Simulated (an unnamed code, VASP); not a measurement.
# One calculation of MoSe, two programs

INCAR

```
SYSTEM = MoSe
ALGO = Normal ; EDIFF = 1E-6
ENCUT = 520 ; GGA = PE
ISIF = 2 ; ISMEAR = 0
ISPIN = 2 ; LASPH = .True.
LCHARG = .False. ; LMAXMIX = 4
LORBIT = 11 ; LREAL = .False.
LWAVE = .False. ; MAGMOM = 1.09 0
NBANDS = 21 ; NELM = 150
PREC = Accurate ; SIGMA = 0.05
```

File KPOINTS:

```
k-points
0
Gamma
  6 6 6
  0 0 0
```

The input POSCAR:

```
MoSe
1.0
    0.0000000000      2.8651241527      2.8651241527
    2.8651241527      0.0000000000      2.8651241527
    2.8651241527      2.8651241527      0.0000000000
Mo Se
1 1
Direct
    0.0000000000      0.0000000000      0.0000000000
    0.2500000000      0.2500000000      0.2500000000
```

Input for the unnamed code:

```yaml
crystal:
  lattice:
    - [0.0, 2.8651241527, 2.8651241527]
    - [2.8651241527, 0.0, 2.8651241527]
    - [2.8651241527, 2.8651241527, 0.0]
  atoms:
    - { symbol: Mo, position: [0.0, 0.0, 0.0], spin: 1.09 }
    - { symbol: Se, position: [0.25, 0.25, 0.25] }
basis:
  ecutwfc: 420
  ecutrho_ratio: 4
kpoints:
  mp_grid: { grid: [6, 6, 6] }
hamiltonian:
  xc: pbe
scf:
  occupations: { method: gaussian, width: 0.05 }
output:
  forces: true
  stress: true
  eigenvalues: true
  populations: true
magnetization:
  spin_polarized: true
```

Alike in both runs: task single point; functional PBE; k mesh 6 × 6 × 6; occupations gaussian, width 0.05 eV; collinear spin.

|  | VASP | unnamed code |
| --- | --- | --- |
| version | VASP 6.6.1 | unnamed code |
| potentials or method | VASP PAW PBE potentials, release 64 (Mo_sv, Se) | scalar-relativistic, plane waves, PAW |
| plane-wave cutoff (eV) | 520 | 420 |
| valence electrons in the cell | 20 | 30 |

|  | VASP | unnamed code | unnamed code less VASP |
| --- | --- | --- | --- |
| gap on the k mesh at the Fermi level (eV) | none | none | - |
| pressure (GPa) | -2.0 | -2.1 | -0.15 |
| net moment per atom (μB) | 0.70 | 0.70 | +0.001 |
| size of the moment on the site where the two differ most (μB) | 1.21 | 0.97 | -0.240 |

Site moments also hang on the region over which each program counts them. A gap of «none» marks a metal or a gap that the smearing closes. VASP's potentials hold 20 valence electrons a cell and the unnamed code's 30, so a difference there can come from the potentials and not from the codes.

Time and hardware:

|  | unnamed code | VASP |
| --- | --- | --- |
| wall time | 2.1 s | not given |
| run on | 2 threads | 1 core |
| processor | Arm Neoverse V2 | AMD EPYC 7R13 (Zen 3) |
| launch command | `dft run input.yaml --threads 2 --pin off --max-ram 2662MiB --backend cpu --events-out ev --progress --plain --runs-dir out` | `mpirun -np 1 vasp_std > vasp.out` |

Each time is that of a single run on a host shared with other jobs, which can slow it. A time includes anything else that the run computed. The unnamed code was a development build. These times show the scale of the cost.
